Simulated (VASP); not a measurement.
# Si5C2 (P-6m2) in VASP: single point with PBE

Aim: the single point of Si5C2 with PBE.

All numbers are computed with VASP 6.6.1; they aren't measurements. Logs are shortened: lines on timing, memory, paths and dates and some standing lists are left out, and cuts for length are marked.

## Step 1: The cell of the first run

It takes space group P-6m2 (No. 187, hexagonal). Conventional cell: a = 5.307 Å, b = 5.307 Å, c = 6.231 Å, α = 90.00°, β = 90.00°, γ = 120.00°. Si (site symmetry mm2) has 6 Si at 2.39 to 2.76 Å and 4 C at 2.74 Å within 3.2 Å. Si (site symmetry 3m) has 4 Si at 2.39 to 2.68 Å and 3 C at 3.26 Å within 3.3 Å. Within 1.8 Å of C (site symmetry 3m) lie 1 C at 1.32 Å.

The cell was generated, and may not be a known phase.

## Step 2: Single point, PBE

INCAR reads:

```
SYSTEM = Si5C2
PREC = Accurate
ENCUT = 600
EDIFF = 1E-6
ISMEAR = 0
SIGMA = 0.2
LREAL = .FALSE.
LASPH = .TRUE.
NELM = 120
ALGO = Normal
ISIF = 2
LWAVE = .FALSE.
LCHARG = .TRUE.
GGA = PE
LELF = .TRUE.
LVHAR = .TRUE.
NBANDS = 23
GGA_COMPAT = .FALSE.
```

KPOINTS reads:

```
Automatic mesh
0
G
  5 5 2
  0 0 0
```

POSCAR reads:

```
Si5C2
1.0
    5.3071666197     -0.0000000037      0.0000000000
   -2.6535833066      4.5961411166      0.0000000000
    0.0000000000      0.0000000000      6.2307715486
Si C
5 2
Direct
    0.1733650199      0.8266349801      0.0000000000
    0.1733650199      0.3467300398      0.0000000000
    0.6532699602      0.8266349801      0.0000000000
    0.0000000000      0.0000000000      0.2848263766
    0.0000000000      0.0000000000      0.7151736234
    0.6666666667      0.3333333333      0.8938728078
    0.6666666667      0.3333333333      0.1061271922
```

Potentials or basis: VASP PAW PBE potentials, release 64 (Si, C).

Started as:

```
> cat potpaw_PBE.64/Si/POTCAR potpaw_PBE.64/C/POTCAR > POTCAR
> mpirun -np 1 vasp_std > vasp.out
```

OUTCAR:

```text
SYSTEM = Si5C2
   PREC = Accurate
   ENCUT = 600
   EDIFF = 1E-6
   ISMEAR = 0
   LREAL = .FALSE.
   LASPH = .TRUE.
   NELM = 120
   ISIF = 2
   GGA = PE

 ion  position               nearest neighbor table
   1  0.173  0.827  0.000-   4 2.39   5 2.39   2 2.55   3 2.55   2 2.76   3 2.76
   2  0.173  0.347  0.000-   4 2.39   5 2.39   1 2.55   3 2.55   1 2.76   3 2.76
   3  0.653  0.827  0.000-   4 2.39   5 2.39   2 2.55   1 2.55   2 2.76   1 2.76
   4  0.000  0.000  0.285-   2 2.39   1 2.39   3 2.39   5 2.68
   5  0.000  0.000  0.715-   2 2.39   1 2.39   3 2.39   4 2.68
   6  0.667  0.333  0.894-   7 1.32
   7  0.667  0.333  0.106-   6 1.32

  LATTYP: Found a hexagonal cell.
 ALAT       =     5.3071666197
 C/A-ratio  =     1.1740297592

  Lattice vectors:

 A1 = (   5.3071666197,  -0.0000000037,   0.0000000000)
 A2 = (  -2.6535833066,   4.5961411166,   0.0000000000)
 A3 = (   0.0000000000,   0.0000000000,   6.2307715486)

Analysis of symmetry for initial positions (statically):
=====================================================================
 Subroutine PRICEL returns:
 Original cell was already a primitive cell.

 Routine SETGRP: Setting up the symmetry group for a
 hexagonal supercell.

 Subroutine GETGRP returns: Found 12 space group operations
 (whereof 12 operations were pure point group operations)
 out of a pool of 24 trial point group operations.

The static configuration has the point symmetry D_3h.

Analysis of symmetry for dynamics (positions and initial velocities):
=====================================================================
 Subroutine PRICEL returns:
 Original cell was already a primitive cell.

 Routine SETGRP: Setting up the symmetry group for a
 hexagonal supercell.

 Subroutine GETGRP returns: Found 12 space group operations
 (whereof 12 operations were pure point group operations)
 out of a pool of 24 trial point group operations.

The dynamic configuration has the point symmetry D_3h.

 Subroutine INISYM returns: Found 12 space group operations
 (whereof 12 operations are pure point group operations),
 and found     1 'primitive' translations

----------------------------------------------------------------------------------------

[... 87 lines left out ...]
   EDIFF  = 0.1E-05   stopping-criterion for ELM
   LREAL  =      F    real-space projection
   EDIFFG = 0.1E-04   stopping-criterion for IOM
   NSW    =      0    number of steps for IOM
   IBRION =     -1    ionic relax: 0-MD 1-quasi-New 2-CG
   NFREE  =      0    steps in history (QN), initial steepest desc. (CG)
   ISIF   =      2    stress and relaxation
   ISYM   =      2    0-nonsym 1-usesym 2-fastsym
   POTIM  = 0.5000    time-step for ionic-motion
   TEBEG  =    0.0;   TEEND  =   0.0 temperature during run
   PSTRESS=    0.0 pullay stress
   NELECT =      28.0000    total number of electrons
   NUPDOWN=      -1.0000    fix difference up-down
   EMIN   =  10.00;   EMAX   =-10.00  energy-range for DOS
   EFERMI =   0.00;   METHOD = LEGACY
   ISMEAR =     0;   SIGMA  =   0.20  broadening in eV -4-tet -1-fermi 0-gaus
   EFERMI_NEDOS =   21; number of points for ismear=-14 and -15
   IALGO  =     38    algorithm
   IMIX   =      4    mixing-type and parameters
     AMIX     =   0.40;   BMIX     =  1.00
     AMIX_MAG =   1.60;   BMIX_MAG =  1.00
  volume/ion in A,a.u.               =      21.71       146.52
  Fermi-wavevector in a.u.,A,eV,Ry     =   0.931526  1.760328 11.806323  0.867740
  Thomas-Fermi vector in A             =   2.058028
   LORBIT       =      0    0 simple, 1 ext, 2 COOP (PROOUT), +10 PAW based schemes
   GGA     = PE    functional components
   LHFCALC =     F    Hartree Fock is set to
   AEXX    =    0.0000 exact exchange contribution
   IVDW    =     0    specifies the selected vdW correction
   LEPSILON=     F    determine dielectric tensor
   LRPA    =     F    only Hartree local field effects (RPA)
 non-spin polarized calculation
 Gauss-broadening in eV      SIGMA  =   0.20
  energy-cutoff  :      600.00
  volume of cell :      151.98
 maximum number of plane-waves:      5113
 NGX is ok and might be reduce to    42

 number of electron      27.9999999 magnetization

 Free energy of the ion-electron system (eV)
  ---------------------------------------------------
  ext. energy  EPLUGINS =         0.00000000
  ---------------------------------------------------
  free energy    TOTEN  =       -36.68112856 eV

  energy without entropy =      -36.62886126  energy(sigma->0) =      -36.65499491

 E-fermi :   3.2960     XC(G=0):  -8.2290

 val. band max:        3.2584709948   @ k =   0.4000   0.0000   0.5000
 cond. band min:       3.3176967495   @ k =   0.4000   0.2000   0.0000
 fundamental gap:      0.0592257548
 Fermi energy:         3.2960463606

 k-point     1 :       0.0000    0.0000    0.0000
  band No.  band energies     occupation
      1     -11.6713      2.00000
      2      -7.9944      2.00000
      3      -4.3879      2.00000
      4      -3.8312      2.00000
      5      -2.7251      2.00000
      6      -2.7251      2.00000
[... 249 lines left out ...]
     22       7.3142      0.00000
     23       7.4087      0.00000

------------------------ aborting loop because EDIFF is reached ----------------------------------------

  FORCE on cell =-STRESS in cart. coord.  units (eV):
  Direction    XX          YY          ZZ          XY          YZ          ZX
  --------------------------------------------------------------------------------------
  -------------------------------------------------------------------------------------
  Total       -0.0187819     -0.0187819      0.0344736     -0.0000000      0.0000000      0.0000000
  in kB       -0.1979945     -0.1979945      0.3634116     -0.0000000      0.0000000      0.0000000
  external PRESSURE =      -0.0108591 kB  Pullay stress =       0.0000000 kB

 VOLUME and BASIS-vectors are now :
 -----------------------------------------------------------------------------
  energy-cutoff  :      600.00
  volume of cell :      151.98
      direct lattice vectors                 reciprocal lattice vectors
     5.307166620 -0.000000004  0.000000000     0.188424459  0.108786912  0.000000000
    -2.653583307  4.596141117  0.000000000     0.000000000  0.217573824  0.000000000
     0.000000000  0.000000000  6.230771549     0.000000000  0.000000000  0.160493767

 POSITION                                       TOTAL-FORCE (eV/Angst)
 -----------------------------------------------------------------------------------
     -1.27347      3.79933      0.00000         0.008557     -0.004940      0.000000
      0.00000      1.59362      0.00000         0.000000      0.009880      0.000000
      1.27347      3.79933      0.00000        -0.008557     -0.004940      0.000000
      0.00000      0.00000      1.77469         0.000000      0.000000     -0.012676
      0.00000      0.00000      4.45608         0.000000      0.000000      0.012676
      2.65358      1.53205      5.56952        -0.000000      0.000000     -0.097507
      2.65358      1.53205      0.66125        -0.000000      0.000000      0.097507
 -----------------------------------------------------------------------------------
    total drift:                               -0.000000      0.000000      0.000000

  FREE ENERGIE OF THE ION-ELECTRON SYSTEM (eV)
  ---------------------------------------------------
  free  energy   TOTEN  =       -36.6811285622 eV

  energy  without entropy=      -36.6288612577  energy(sigma->0) =      -36.65499491
```

stdout:

```text
POSCAR found type information on POSCAR SiC
 POSCAR found :  2 types and       7 ions
 scaLAPACK will be used
 LDA part: xc-table for (Slater+PW92), standard interpolation
 POSCAR, INCAR and KPOINTS ok, starting setup
 FFT: planning ... GRIDC
 FFT: planning ... GRID_SOFT
 FFT: planning ... GRID
 WAVECAR not read
 entering main loop
```

It took 62 s on 1 thread of Intel Xeon 8481C, shared host; peak memory 0.28 GiB.

Results:

```yaml
Free_energy: -36.6811 eV
Pressure: 0.0 GPa
Largest_force: 0.098 eV/Å
Band_gap_on_the_k_mesh: zero (bands 14 and 15 overlap by 1.43 eV)
```

Forces on the atoms (eV/Å):
```
Si   0.009 -0.005  0.000
Si   0.000  0.010  0.000
Si  -0.009 -0.005  0.000
Si   0.000  0.000 -0.013
Si   0.000  0.000  0.013
C    0.000  0.000 -0.098
C    0.000  0.000  0.098
```

Caveat: the k points lie up to 0.50 Å⁻¹ apart, too coarse for converged energies and pressures of a metal.

The gap in the log of VASP goes by the Fermi energy; the results here count the filled bands.